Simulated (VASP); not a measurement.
# Se (P3_121) in VASP: single point with PBEsol

Aim: the single point of Se with PBEsol.

Program: VASP 6.6.1. These are calculated values, not measurements. Logs are shortened: lines on timing, memory, paths and dates and some standing lists are left out, and cuts for length are marked.

## 1. The cell of the first run

It takes space group P3_121 (No. 152, trigonal). The conventional cell has a = 4.038 Å, b = 4.038 Å, c = 5.121 Å, α = 90.00°, β = 90.00°, γ = 120.00°. Within 3.2 Å of Se (site symmetry 2) lie 6 Se at 2.44 to 3.17 Å.

## 2. Single point, PBEsol

Contents of INCAR:

```
SYSTEM = Se
  ALGO = Normal
  EDIFF = 1E-6
  ENCUT = 500
  GGA = PS
  GGA_COMPAT = .False.
  ISIF = 2
  ISMEAR = 0
  LASPH = .True.
  LCHARG = .False.
  LREAL = .False.
  LWAVE = .False.
  NBANDS = 16
  NELM = 120
  PREC = Accurate
  SIGMA = 0.02
```

Contents of KPOINTS:

```
k-points
0
Gamma
  6 6 4
  0 0 0
```

Contents of POSCAR:

```
Se
1.0
    4.0384519315      0.0000000000      0.0000000000
   -2.0192259658      3.4974019647      0.0000000000
    0.0000000000      0.0000000000      5.1206514004
Se
3
Direct
    0.2487285676      0.0000000000      0.3333333333
    0.0000000000      0.2487285676      0.6666666667
    0.7512714324      0.7512714324      0.0000000000
```

Potentials or basis: VASP PAW PBE potentials, release 64 (Se).

Launch:

```sh
> cat potpaw_PBE.64/Se/POTCAR > POTCAR
> mpirun -np 1 vasp_std > vasp.out
```

OUTCAR:

```text
SYSTEM = Se
   EDIFF = 1E-6
   ENCUT = 500
   GGA = PS
   ISIF = 2
   ISMEAR = 0
   LASPH = .True.
   LREAL = .False.
   NELM = 120
   PREC = Accurate

 ion  position               nearest neighbor table
   1  0.249  0.000  0.333-   3 2.44   2 2.44
   2  0.000  0.249  0.667-   3 2.44   1 2.44
   3  0.751  0.751  0.000-   1 2.44   2 2.44

  LATTYP: Found a hexagonal cell.
 ALAT       =     4.0384519315
 C/A-ratio  =     1.2679738393

  Lattice vectors:

 A1 = (   4.0384519315,   0.0000000000,   0.0000000000)
 A2 = (  -2.0192259658,   3.4974019647,   0.0000000000)
 A3 = (   0.0000000000,   0.0000000000,   5.1206514004)

Analysis of symmetry for initial positions (statically):
=====================================================================
 Subroutine PRICEL returns:
 Original cell was already a primitive cell.

 Routine SETGRP: Setting up the symmetry group for a
 hexagonal supercell.

 Subroutine GETGRP returns: Found  6 space group operations
 (whereof  2 operations were pure point group operations)
 out of a pool of 24 trial point group operations.

The static configuration has the point symmetry C_2 .
 The point group associated with its full space group is D_3 .

Analysis of symmetry for dynamics (positions and initial velocities):
=====================================================================
 Subroutine PRICEL returns:
 Original cell was already a primitive cell.

 Routine SETGRP: Setting up the symmetry group for a
 hexagonal supercell.

 Subroutine GETGRP returns: Found  6 space group operations
 (whereof  2 operations were pure point group operations)
 out of a pool of 24 trial point group operations.

The dynamic configuration has the point symmetry C_2 .
 The point group associated with its full space group is D_3 .

 Subroutine INISYM returns: Found  6 space group operations
 (whereof  2 operations are pure point group operations),
 and found     1 'primitive' translations

----------------------------------------------------------------------------------------

                                     Primitive cell

  volume of cell :      72.3245

  direct lattice vectors                    reciprocal lattice vectors
     4.038451932  0.000000000  0.000000000     0.247619637  0.142963264  0.000000000
    -2.019225966  3.497401965  0.000000000     0.000000000  0.285926528  0.000000000
     0.000000000  0.000000000  5.120651400     0.000000000  0.000000000  0.195287654

  length of vectors
     4.038451932  4.038451932  5.120651400     0.285926528  0.285926528  0.195287654

  position of ions in fractional coordinates (direct lattice)
     0.248728568  0.000000000  0.333333333
     0.000000000  0.248728568  0.666666667
     0.751271432  0.751271432  0.000000000

  ion indices of the primitive-cell ions
   primitive index   ion index
                 1           1
                 2           2
                 3           3

----------------------------------------------------------------------------------------

 KPOINTS: k-points

Automatic generation of k-mesh.
 Grid dimensions read from file:
 generate k-points for:    6    6    4

 Generating k-lattice:

  Cartesian coordinates                     Fractional coordinates (reciprocal lattice)
     0.041269939  0.023827211  0.000000000     0.166666667 -0.000000000  0.000000000
     0.000000000  0.047654421  0.000000000     0.000000000  0.166666667  0.000000000
     0.000000000  0.000000000  0.048821914     0.000000000  0.000000000  0.250000000

  Length of vectors
     0.047654421  0.047654421  0.048821914

  Shift w.r.t. Gamma in fractional coordinates (k-lattice)
     0.000000000  0.000000000  0.000000000

 Subroutine IBZKPT returns following result:
 ===========================================

 Found     24 irreducible k-points:

 Following reciprocal coordinates:
            Coordinates               Weight
  0.000000  0.000000  0.000000      1.000000
  0.166667  0.000000  0.000000      6.000000
  0.333333 -0.000000  0.000000      6.000000
  0.500000 -0.000000  0.000000      3.000000
  0.166667  0.166667  0.000000      6.000000
  0.333333  0.166667  0.000000     12.000000
[... 16 lines left out ...]
  0.333333  0.166667  0.500000     12.000000
  0.333333  0.333333  0.500000      2.000000
   k-points           NKPTS =     24   k-points in BZ     NKDIM =     24   number of bands    NBANDS=     16
   number of dos      NEDOS =    301   number of ions     NIONS =      3
   total plane-waves  NPLWV =  36000
   dimension x,y,z NGX =    30 NGY =   30 NGZ =   40
   dimension x,y,z NGXF=    60 NGYF=   60 NGZF=   80
   ions per type =               3
   NGX,Y,Z   is equivalent  to a cutoff of  12.35, 12.35, 12.99 a.u.
   NGXF,Y,Z  is equivalent  to a cutoff of  24.70, 24.70, 25.97 a.u.
 SYSTEM =  Se
   PREC   = accura    normal or accurate (medium, high low for compatibility)
   ISTART =      0    job   : 0-new  1-cont  2-samecut
   ICHARG =      2    charge: 1-file 2-atom 10-const
   ISPIN  =      1    spin polarized calculation?
   LNONCOLLINEAR =      F non collinear calculations
   LSORBIT =      F    spin-orbit coupling
   LASPH  =      T    aspherical Exc in radial PAW
   ENCUT  =  500.0 eV  36.75 Ry    6.06 a.u.   7.36  7.36  9.34*2*pi/ulx,y,z
   NELM   =    120;   NELMIN=  2; NELMDL= -5     # of ELM steps
   EDIFF  = 0.1E-05   stopping-criterion for ELM
   LREAL  =      F    real-space projection
   EDIFFG = 0.1E-04   stopping-criterion for IOM
   NSW    =      0    number of steps for IOM
   IBRION =     -1    ionic relax: 0-MD 1-quasi-New 2-CG
   NFREE  =      0    steps in history (QN), initial steepest desc. (CG)
   ISIF   =      2    stress and relaxation
   ISYM   =      2    0-nonsym 1-usesym 2-fastsym
   POTIM  = 0.5000    time-step for ionic-motion
   TEBEG  =    0.0;   TEEND  =   0.0 temperature during run
   PSTRESS=    0.0 pullay stress
   NELECT =      18.0000    total number of electrons
   NUPDOWN=      -1.0000    fix difference up-down
   EMIN   =  10.00;   EMAX   =-10.00  energy-range for DOS
   EFERMI =   0.00;   METHOD = LEGACY
   ISMEAR =     0;   SIGMA  =   0.02  broadening in eV -4-tet -1-fermi 0-gaus
   EFERMI_NEDOS =   21; number of points for ismear=-14 and -15
   IALGO  =     38    algorithm
   IMIX   =      4    mixing-type and parameters
     AMIX     =   0.40;   BMIX     =  1.00
     AMIX_MAG =   1.60;   BMIX_MAG =  1.00
  volume/ion in A,a.u.               =      24.11       162.69
  Fermi-wavevector in a.u.,A,eV,Ry     =   1.029763  1.945969 14.427767  1.060411
  Thomas-Fermi vector in A             =   2.163827
   LORBIT       =      0    0 simple, 1 ext, 2 COOP (PROOUT), +10 PAW based schemes
   GGA     = PS    functional components
   LHFCALC =     F    Hartree Fock is set to
   AEXX    =    0.0000 exact exchange contribution
   IVDW    =     0    specifies the selected vdW correction
   LEPSILON=     F    determine dielectric tensor
   LRPA    =     F    only Hartree local field effects (RPA)
 non-spin polarized calculation
 Gauss-broadening in eV      SIGMA  =   0.02
  energy-cutoff  :      500.00
  volume of cell :       72.32
 maximum number of plane-waves:      1855
 NGX is ok and might be reduce to    30

 number of electron      18.0000001 magnetization

 Free energy of the ion-electron system (eV)
  ---------------------------------------------------
  ext. energy  EPLUGINS =         0.00000000
  ---------------------------------------------------
  free energy    TOTEN  =       -11.55740642 eV

  energy without entropy =      -11.55740642  energy(sigma->0) =      -11.55740642

 E-fermi :   3.8489     XC(G=0):  -9.6895

 val. band max:        3.7555867991   @ k =   0.3333   0.3333   0.5000
 cond. band min:       4.1946504022   @ k =   0.3333   0.3333   0.5000
 fundamental gap:      0.4390636030
 Fermi energy:         3.8489155205

 k-point     1 :       0.0000    0.0000    0.0000
  band No.  band energies     occupation
      1     -12.3314      2.00000
      2      -8.2223      2.00000
      3      -8.2223      2.00000
      4       0.0533      2.00000
      5       0.2941      2.00000
      6       0.2941      2.00000
[... 8 lines left out ...]
     15      10.5407      0.00000
     16      12.0608      0.00000

 k-point     2 :       0.1667    0.0000    0.0000
  band No.  band energies     occupation
      1     -12.1442      2.00000
      2      -8.3137      2.00000
      3      -8.1758      2.00000
      4      -1.0068      2.00000
      5      -0.3356      2.00000
      6       0.1581      2.00000
[... 8 lines left out ...]
     15      11.4543      0.00000
     16      12.0416      0.00000

 k-point     3 :       0.3333   -0.0000    0.0000
  band No.  band energies     occupation
      1     -11.6791      2.00000
      2      -8.6568      2.00000
      3      -8.0750      2.00000
      4      -1.7779      2.00000
      5      -1.0249      2.00000
      6      -0.2311      2.00000
[... 8 lines left out ...]
     15      12.6705      0.00000
     16      13.4898      0.00000

 k-point     4 :       0.5000   -0.0000    0.0000
  band No.  band energies     occupation
      1     -11.3624      2.00000
      2      -8.9513      2.00000
      3      -8.0206      2.00000
      4      -1.8478      2.00000
      5      -1.2930      2.00000
      6      -0.1226      2.00000
[... 8 lines left out ...]
     15      14.2371      0.00000
     16      14.6395      0.00000
[... 324 lines left out ...]
 k-point    22 :       0.1667    0.1667    0.5000
  band No.  band energies     occupation
      1     -10.8418      2.00000
      2     -10.7395      2.00000
      3      -6.7459      2.00000
      4      -1.7430      2.00000
      5      -0.6704      2.00000
      6      -0.4996      2.00000
[... 8 lines left out ...]
     15      11.9047      0.00000
     16      12.2424      0.00000

 k-point    23 :       0.3333    0.1667    0.5000
  band No.  band energies     occupation
      1     -10.5657      2.00000
      2     -10.3682      2.00000
      3      -7.4012      2.00000
      4      -2.4389      2.00000
      5      -1.3010      2.00000
      6      -1.1336      2.00000
[... 8 lines left out ...]
     15      12.3530      0.00000
     16      13.1834      0.00000

 k-point    24 :       0.3333    0.3333    0.5000
  band No.  band energies     occupation
      1     -10.3503      2.00000
      2     -10.3503      2.00000
      3      -7.5763      2.00000
      4      -2.2774      2.00000
      5      -1.8476      2.00000
      6      -1.8476      2.00000
[... 8 lines left out ...]
     15      12.1295      0.00000
     16      12.4351      0.00000

------------------------ aborting loop because EDIFF is reached ----------------------------------------

  FORCE on cell =-STRESS in cart. coord.  units (eV):
  Direction    XX          YY          ZZ          XY          YZ          ZX
  --------------------------------------------------------------------------------------
  -------------------------------------------------------------------------------------
  Total        0.0760228      0.0760228      0.1098528     -0.0000000      0.0000000     -0.0000000
  in kB        1.6841044      1.6841044      2.4335260     -0.0000000      0.0000000     -0.0000000
  external PRESSURE =       1.9339116 kB  Pullay stress =       0.0000000 kB

 VOLUME and BASIS-vectors are now :
 -----------------------------------------------------------------------------
  energy-cutoff  :      500.00
  volume of cell :       72.32
      direct lattice vectors                 reciprocal lattice vectors
     4.038451932  0.000000000  0.000000000     0.247619637  0.142963264  0.000000000
    -2.019225966  3.497401965  0.000000000     0.000000000  0.285926528  0.000000000
     0.000000000  0.000000000  5.120651400     0.000000000  0.000000000  0.195287654

 POSITION                                       TOTAL-FORCE (eV/Angst)
 -----------------------------------------------------------------------------------
      1.00448      0.00000      1.70688         0.026366      0.000000      0.000000
     -0.50224      0.86990      3.41377        -0.013183      0.022834     -0.000000
      1.51699      2.62750      0.00000        -0.013183     -0.022834     -0.000000
 -----------------------------------------------------------------------------------
    total drift:                               -0.000001     -0.000001      0.000000

  FREE ENERGIE OF THE ION-ELECTRON SYSTEM (eV)
  ---------------------------------------------------
  free  energy   TOTEN  =       -11.5574064178 eV

  energy  without entropy=      -11.5574064178  energy(sigma->0) =      -11.55740642
```

Wall time 17 s (1 thread of Intel Xeon 8481C, shared host); peak memory 0.18 GiB.

What came out:

```
Free energy            : -11.5574 eV
Pressure               : 0.2 GPa
Largest force          : 0.026 eV/Å
Band gap on the k mesh : 0.44 eV
```

Forces in eV/Å, atoms in the order of the input:
```
Se   0.026  0.000  0.000
Se  -0.013  0.023  0.000
Se  -0.013 -0.023  0.000
```

Levels at points of the mesh, in eV from the valence-band top:
| k point | band 6 | band 7 | band 8 | band 9 | band 10 | band 11 | band 12 | band 13 |
| --- | --- | --- | --- | --- | --- | --- | --- | --- |
| (0.00, 0.00, 0.00) | -3.46 | -1.92 | -1.92 | -0.56 | 1.43 | 1.43 | 2.03 | 6.25 |
| (0.50, 0.00, 0.00) | -3.88 | -3.67 | -1.49 | -0.99 | 1.40 | 1.65 | 4.24 | 4.31 |
| (0.00, 0.00, 0.50) | -3.13 | -1.42 | -1.37 | -1.37 | 0.87 | 0.87 | 0.88 | 5.49 |
| (0.50, 0.00, 0.50) | -4.30 | -2.51 | -2.01 | -0.10 | 1.27 | 2.48 | 2.96 | 5.88 |

Caveat: the PAW data sets were made with another functional, which shifts forces and pressure a little. A k mesh can miss the band edges.
